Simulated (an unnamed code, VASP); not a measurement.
One calculation of SnH2, two programs

```
CELL_PARAMETERS angstrom
-1.94867 1.94867 2.53374
1.94867 -1.94867 2.53374
1.94867 1.94867 -2.53374
ATOMIC_POSITIONS crystal
Sn 0.00000 0.00000 0.00000
H 0.75000 0.25000 0.50000
H 0.25000 0.75000 0.50000
```

Alike in both runs: task relaxation of cell and atoms; functional PBE; k mesh 16 × 16 × 16; occupations gaussian, width 0.1 eV; no spin polarisation.

|  | VASP | unnamed code |
| --- | --- | --- |
| version | VASP 6.6.1 | unnamed code |
| potentials or method | VASP PAW PBE potentials, release 64 (Sn_d, H), cutoff 600 eV | scalar-relativistic, plane waves, PAW |
| valence electrons in the cell | 16 | 16 |

The unnamed code gave:

```
gap on the k mesh at the Fermi level, each at its own relaxed structure (eV) : none
relaxed volume (Å³/atom)                                                     : 13.00
relaxed length of the cell vector where the two differ most (Å)              : 3.803
```

Task: Which values does VASP return?

Result: gap on the k mesh at the Fermi level, each at its own relaxed structure (eV): none; relaxed volume (Å³/atom): 13.01; relaxed length of the cell vector where the two differ most (Å): 3.808.

A gap of «none» marks a metal or a gap that the smearing closes.
